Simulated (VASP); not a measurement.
# Ga2SbP (R3m) in VASP: a series of runs

The runs below take Ga2SbP through single point, with PBE.

Program: VASP 6.6.1. These are calculated values, not measurements. Logs are shortened: lines on timing, memory, paths and dates and some standing lists are left out, and cuts for length are marked.

## (1) The cell of the first run

Symmetry: R3m, No. 160, trigonal system. Conventional cell: a = 4.100 Å, b = 4.100 Å, c = 20.136 Å, α = 90.00°, β = 90.00°, γ = 120.00°. P (site symmetry 3m) has 4 Ga at 2.36 to 2.47 Å within 3.1 Å. Within 3.4 Å of Sb (site symmetry 3m) lie 4 Ga at 2.57 to 2.65 Å. Ga (site symmetry 3m) has 3 P at 2.47 Å and 1 Sb at 2.65 Å within 3.3 Å. Ga (site symmetry 3m) has 1 P at 2.36 Å and 3 Sb at 2.57 Å within 3.1 Å.

## (2) Single point, PBE

INCAR

```
PREC = Accurate
ENCUT = 500
EDIFF = 1E-6
ISMEAR = 1
SIGMA = 0.2
LREAL = F
LASPH = T
NELM = 120
ALGO = Normal
ISIF = 2
LWAVE = F
LCHARG = F
GGA = PE
NBANDS = 26
GGA_COMPAT = F
```

KPOINTS

```
Automatic mesh
0
Gamma
  6 6 6
```

POSCAR

```
Ga2SbP
1.0
    2.0502117293      1.1836902938      6.7118848941
   -2.0502117293      1.1836902938      6.7118848941
    0.0000000000     -2.3673805876      6.7118848941
P Sb Ga
1 1 2
Direct
    0.0003103518      0.0003103518      0.0003103518
    0.5004053679      0.5004053679      0.5004053679
    0.6319830142      0.6319830142      0.6319830142
    0.1173012661      0.1173012661      0.1173012661
```

Potentials or basis: VASP PAW PBE potentials, release 64 (P, Sb, Ga_d).

Run with:

```
cat potpaw_PBE.64/P/POTCAR potpaw_PBE.64/Sb/POTCAR potpaw_PBE.64/Ga_d/POTCAR > POTCAR
mpirun -np 1 vasp_std > vasp.out
```

OUTCAR:

```text
PREC = Accurate
   ENCUT = 500
   EDIFF = 1E-6
   ISMEAR = 1
   LREAL = F
   LASPH = T
   NELM = 120
   ISIF = 2
   GGA = PE

 ion  position               nearest neighbor table
   1  0.000  0.000  0.000-   4 2.36   3 2.47   3 2.47   3 2.47
   2  0.500  0.500  0.500-   4 2.57   4 2.57   4 2.57   3 2.65
   3  0.632  0.632  0.632-   1 2.47   1 2.47   1 2.47   2 2.65
   4  0.117  0.117  0.117-   1 2.36   2 2.57   2 2.57   2 2.57

  LATTYP: Found a trigonal (rhomboedric) cell.
 ALAT       =     7.1171546055
 COS(alpha) =     0.8340357212

  Lattice vectors:

 A1 = (   2.0502117293,   1.1836902938,   6.7118848941)
 A2 = (  -2.0502117293,   1.1836902938,   6.7118848941)
 A3 = (   0.0000000000,  -2.3673805876,   6.7118848941)

Analysis of symmetry for initial positions (statically):
=====================================================================
 Subroutine PRICEL returns:
 Original cell was already a primitive cell.

 Routine SETGRP: Setting up the symmetry group for a
 trigonal (rhombohedral) supercell.

 Subroutine GETGRP returns: Found  6 space group operations
 (whereof  6 operations were pure point group operations)
 out of a pool of 12 trial point group operations.

The static configuration has the point symmetry C_3v.

Analysis of symmetry for dynamics (positions and initial velocities):
=====================================================================
 Subroutine PRICEL returns:
 Original cell was already a primitive cell.

 Routine SETGRP: Setting up the symmetry group for a
 trigonal (rhombohedral) supercell.

 Subroutine GETGRP returns: Found  6 space group operations
 (whereof  6 operations were pure point group operations)
 out of a pool of 12 trial point group operations.

The dynamic configuration has the point symmetry C_3v.

 Subroutine INISYM returns: Found  6 space group operations
 (whereof  6 operations are pure point group operations),
 and found     1 'primitive' translations

----------------------------------------------------------------------------------------

                                     Primitive cell

  volume of cell :      97.7310

  direct lattice vectors                    reciprocal lattice vectors
     2.050211729  1.183690294  6.711884894     0.243877251  0.140802596  0.049663148
    -2.050211729  1.183690294  6.711884894    -0.243877251  0.140802596  0.049663148
     0.000000000 -2.367380588  6.711884894     0.000000000 -0.281605193  0.049663148

  length of vectors
     7.117154605  7.117154605  7.117154605     0.285950892  0.285950892  0.285950892

  position of ions in fractional coordinates (direct lattice)
     0.000310352  0.000310352  0.000310352
     0.500405368  0.500405368  0.500405368
     0.631983014  0.631983014  0.631983014
     0.117301266  0.117301266  0.117301266

  ion indices of the primitive-cell ions
   primitive index   ion index
                 1           1
                 2           2
                 3           3
                 4           4

----------------------------------------------------------------------------------------

 KPOINTS: Automatic mesh

Automatic generation of k-mesh.
 Grid dimensions read from file:
 generate k-points for:    6    6    6

 Generating k-lattice:

  Cartesian coordinates                     Fractional coordinates (reciprocal lattice)
     0.040646208  0.023467099  0.008277191     0.166666667  0.000000000 -0.000000000
    -0.040646208  0.023467099  0.008277191     0.000000000  0.166666667 -0.000000000
     0.000000000 -0.046934199  0.008277191    -0.000000000 -0.000000000  0.166666667

  Length of vectors
     0.047658482  0.047658482  0.047658482

  Shift w.r.t. Gamma in fractional coordinates (k-lattice)
     0.000000000  0.000000000  0.000000000

 Subroutine IBZKPT returns following result:
 ===========================================

 Found     32 irreducible k-points:

 Following reciprocal coordinates:
            Coordinates               Weight
  0.000000  0.000000  0.000000      1.000000
  0.166667  0.000000 -0.000000      6.000000
  0.333333  0.000000  0.000000      6.000000
  0.500000  0.000000  0.000000      3.000000
  0.166667  0.166667 -0.000000      6.000000
  0.333333  0.166667  0.000000     12.000000
[... 16 lines left out ...]
  0.500000  0.500000  0.166667      6.000000
 -0.333333  0.500000  0.166667     12.000000
 [... further k-points ...]
   k-points           NKPTS =     32   k-points in BZ     NKDIM =     32   number of bands    NBANDS=     26
   number of dos      NEDOS =    301   number of ions     NIONS =      4
   total plane-waves  NPLWV = 157464
   dimension x,y,z NGX =    54 NGY =   54 NGZ =   54
   dimension x,y,z NGXF=   108 NGYF=  108 NGZF=  108
   ions per type =               1   1   2
   NGX,Y,Z   is equivalent  to a cutoff of  12.61, 12.61, 12.61 a.u.
   NGXF,Y,Z  is equivalent  to a cutoff of  25.23, 25.23, 25.23 a.u.
 SYSTEM =  unknown system
   PREC   = accura    normal or accurate (medium, high low for compatibility)
   ISTART =      0    job   : 0-new  1-cont  2-samecut
   ICHARG =      2    charge: 1-file 2-atom 10-const
   ISPIN  =      1    spin polarized calculation?
   LNONCOLLINEAR =      F non collinear calculations
   LSORBIT =      F    spin-orbit coupling
   LASPH  =      T    aspherical Exc in radial PAW
   ENCUT  =  500.0 eV  36.75 Ry    6.06 a.u.  12.98 12.98 12.98*2*pi/ulx,y,z
   NELM   =    120;   NELMIN=  2; NELMDL= -5     # of ELM steps
   EDIFF  = 0.1E-05   stopping-criterion for ELM
   LREAL  =      F    real-space projection
   EDIFFG = 0.1E-04   stopping-criterion for IOM
   NSW    =      0    number of steps for IOM
   IBRION =     -1    ionic relax: 0-MD 1-quasi-New 2-CG
   NFREE  =      0    steps in history (QN), initial steepest desc. (CG)
   ISIF   =      2    stress and relaxation
   ISYM   =      2    0-nonsym 1-usesym 2-fastsym
   POTIM  = 0.5000    time-step for ionic-motion
   TEBEG  =    0.0;   TEEND  =   0.0 temperature during run
   PSTRESS=    0.0 pullay stress
   NELECT =      36.0000    total number of electrons
   NUPDOWN=      -1.0000    fix difference up-down
   EMIN   =  10.00;   EMAX   =-10.00  energy-range for DOS
   EFERMI =   0.00;   METHOD = LEGACY
   ISMEAR =     1;   SIGMA  =   0.20  broadening in eV -4-tet -1-fermi 0-gaus
   EFERMI_NEDOS =   21; number of points for ismear=-14 and -15
   IALGO  =     38    algorithm
   IMIX   =      4    mixing-type and parameters
     AMIX     =   0.40;   BMIX     =  1.00
     AMIX_MAG =   1.60;   BMIX_MAG =  1.00
  volume/ion in A,a.u.               =      24.43       164.88
  Fermi-wavevector in a.u.,A,eV,Ry     =   1.173541  2.217670 18.737913  1.377198
  Thomas-Fermi vector in A             =   2.309952
   LORBIT       =      0    0 simple, 1 ext, 2 COOP (PROOUT), +10 PAW based schemes
   GGA     = PE    functional components
   LHFCALC =     F    Hartree Fock is set to
   AEXX    =    0.0000 exact exchange contribution
   IVDW    =     0    specifies the selected vdW correction
   LEPSILON=     F    determine dielectric tensor
   LRPA    =     F    only Hartree local field effects (RPA)
 non-spin polarized calculation
 Methfessel and Paxton  Order N= 1 SIGMA  =   0.20
  energy-cutoff  :      500.00
  volume of cell :       97.73
 maximum number of plane-waves:      2502
 NGX is ok and might be reduce to    54
   NGX = 25   NGY = 25   NGZ = 25

 number of electron      35.9999997 magnetization

 Free energy of the ion-electron system (eV)
  ---------------------------------------------------
  ext. energy  EPLUGINS =         0.00000000
  ---------------------------------------------------
  free energy    TOTEN  =       -16.11434571 eV

  energy without entropy =      -16.11331756  energy(sigma->0) =      -16.11400299

 E-fermi :   5.1690     XC(G=0):  -9.4136

 val. band max:        5.1403748901   @ k =   0.1667   0.1667   0.1667
 cond. band min:       5.2341354431   @ k =   0.0000   0.0000   0.0000
 fundamental gap:      0.0937605530
 Fermi energy:         5.1690301825

 k-point     1 :       0.0000    0.0000    0.0000
  band No.  band energies     occupation
      1     -10.2756      2.00000
      2     -10.2327      2.00000
      3     -10.2327      2.00000
      4     -10.1855      2.00000
      5     -10.1855      2.00000
      6      -9.9470      2.00000
[... 18 lines left out ...]
     25       9.0275     -0.00000
     26      11.4801      0.00000

 k-point     2 :       0.1667    0.0000   -0.0000
  band No.  band energies     occupation
      1     -10.2753      2.00000
      2     -10.2375      2.00000
      3     -10.2278      2.00000
      4     -10.1876      2.00000
      5     -10.1839      2.00000
      6      -9.9443      2.00000
[... 18 lines left out ...]
     25       9.9260      0.00000
     26      12.2383      0.00000

 k-point     3 :       0.3333    0.0000    0.0000
  band No.  band energies     occupation
      1     -10.2823      2.00000
      2     -10.2392      2.00000
      3     -10.2197      2.00000
      4     -10.1916      2.00000
      5     -10.1790      2.00000
      6      -9.9491      2.00000
[... 18 lines left out ...]
     25      11.3554      0.00000
     26      11.5598      0.00000

 k-point     4 :       0.5000    0.0000    0.0000
  band No.  band energies     occupation
      1     -10.2886      2.00000
      2     -10.2374      2.00000
      3     -10.2167      2.00000
      4     -10.1933      2.00000
      5     -10.1754      2.00000
      6      -9.9556      2.00000
[... 18 lines left out ...]
     25      11.0411      0.00000
     26      11.1992      0.00000
[... 496 lines left out ...]
      1     -10.2845      2.00000
      2     -10.2399      2.00000
      3     -10.2188      2.00000
      4     -10.1912      2.00000
      5     -10.1788      2.00000
      6      -9.9508      2.00000
[... 18 lines left out ...]
     25      11.4899      0.00000
     26      12.1731      0.00000

 k-point    23 :       0.5000    0.5000    0.1667
  band No.  band energies     occupation
      1     -10.2835      2.00000
      2     -10.2394      2.00000
      3     -10.2199      2.00000
      4     -10.1918      2.00000
      5     -10.1790      2.00000
      6      -9.9489      2.00000
[... 18 lines left out ...]
     25      12.1753      0.00000
     26      12.8367      0.00000

 k-point    24 :      -0.3333    0.5000    0.1667
  band No.  band energies     occupation
      1     -10.2851      2.00000
      2     -10.2401      2.00000
      3     -10.2186      2.00000
      4     -10.1913      2.00000
      5     -10.1788      2.00000
      6      -9.9508      2.00000
[... 18 lines left out ...]
     25      12.0779      0.00000
     26      12.6934      0.00000

 [... further k-points ...]

------------------------ aborting loop because EDIFF is reached ----------------------------------------

  FORCE on cell =-STRESS in cart. coord.  units (eV):
  Direction    XX          YY          ZZ          XY          YZ          ZX
  --------------------------------------------------------------------------------------
  -------------------------------------------------------------------------------------
  Total        1.3873108      1.3873108      1.3857488      0.0000000      0.0000000      0.0000000
  in kB       22.7432127     22.7432127     22.7176056      0.0000000      0.0000000      0.0000000
  external PRESSURE =      22.7346770 kB  Pullay stress =       0.0000000 kB

 VOLUME and BASIS-vectors are now :
 -----------------------------------------------------------------------------
  energy-cutoff  :      500.00
  volume of cell :       97.73
      direct lattice vectors                 reciprocal lattice vectors
     2.050211729  1.183690294  6.711884894     0.243877251  0.140802596  0.049663148
    -2.050211729  1.183690294  6.711884894    -0.243877251  0.140802596  0.049663148
     0.000000000 -2.367380588  6.711884894     0.000000000 -0.281605193  0.049663148

 POSITION                                       TOTAL-FORCE (eV/Angst)
 -----------------------------------------------------------------------------------
      0.00000      0.00000      0.00625         0.000000      0.000000     -0.085239
      0.00000      0.00000     10.07599         0.000000      0.000000      0.091113
      0.00000      0.00000     12.72539         0.000000     -0.000000      0.101905
      0.00000      0.00000      2.36194         0.000000      0.000000     -0.107778
 -----------------------------------------------------------------------------------
    total drift:                               -0.000000      0.000000     -0.000269

  FREE ENERGIE OF THE ION-ELECTRON SYSTEM (eV)
  ---------------------------------------------------
  free  energy   TOTEN  =       -16.1143457053 eV

  energy  without entropy=      -16.1133175618  energy(sigma->0) =      -16.11400299
```

It took 3.5 min on 1 thread of Intel Xeon 8481C, shared host; peak memory 0.43 GiB.

Results:

* Free energy: -16.1143 eV
* Pressure: 2.3 GPa
* Largest force: 0.108 eV/Å
* Band gap on the k mesh: zero (bands 18 and 19 overlap by 0.09 eV)

Forces in eV/Å, atoms in the order of the input:
```
P    0.000  0.000 -0.085
Sb   0.000  0.000  0.091
Ga   0.000  0.000  0.102
Ga   0.000  0.000 -0.108
```

Caveat: semilocal functionals underestimate gaps, and a narrow one can read as zero; spin-orbit coupling is left out, which moves the levels of the heavy elements.

## (3) Single point, PBE

INCAR

```
PREC = Accurate ; ENCUT = 500
EDIFF = 1E-6 ; ISMEAR = -1
SIGMA = 0.02 ; LREAL = F
LASPH = T ; NELM = 120
ALGO = Normal ; ISIF = 2
LWAVE = F ; LCHARG = T
GGA = PE ; LELF = T
LVHAR = T ; NBANDS = 26
GGA_COMPAT = F
```

KPOINTS is that of step 2.

POSCAR is that of step 2.

Potentials or basis: VASP PAW PBE potentials, release 64 (P, Sb, Ga_d).

Run with:

```
cat potpaw_PBE.64/P/POTCAR potpaw_PBE.64/Sb/POTCAR potpaw_PBE.64/Ga_d/POTCAR > POTCAR
mpirun -np 1 vasp_std > vasp.out
```

Wall time 3.8 min (1 thread of Intel Xeon 8481C, shared host); peak memory 0.44 GiB.

Results (log left out):

```yaml
Free_energy: -16.1140 eV
Pressure: 2.3 GPa
Largest_force: 0.108 eV/Å
Band_gap_on_the_k_mesh: zero (bands 18 and 19 overlap by 0.09 eV)
```

Forces in eV/Å, atoms in the order of the input:
```
P    0.000  0.000 -0.081
Sb   0.000  0.000  0.091
Ga   0.000  0.000  0.098
Ga   0.000  0.000 -0.108
```

Levels at points of the mesh, in eV from the Fermi level:
| k point | band 15 | band 16 | band 17 | band 18 | band 19 | band 20 | band 21 | band 22 |
| --- | --- | --- | --- | --- | --- | --- | --- | --- |
| (0.00, 0.00, 0.00) | -1.92 | -0.61 | -0.40 | 0.07 | 0.07 | 1.36 | 2.82 | 2.82 |
| (0.50, 0.00, 0.00) | -3.75 | -3.43 | -2.93 | -1.83 | 1.11 | 2.07 | 3.73 | 4.04 |
| (0.50, 0.50, 0.00) | -3.19 | -3.09 | -1.52 | -1.31 | 0.36 | 0.92 | 1.11 | 3.76 |
| (0.50, 0.50, 0.50) | -1.83 | -1.83 | -0.28 | -0.28 | 0.11 | 1.95 | 3.48 | 3.48 |

Caveat: semilocal functionals underestimate gaps, and a narrow one can read as zero; spin-orbit coupling is left out, which moves the levels of the heavy elements.

The gap in the log of VASP goes by the Fermi energy; the results here count the filled bands.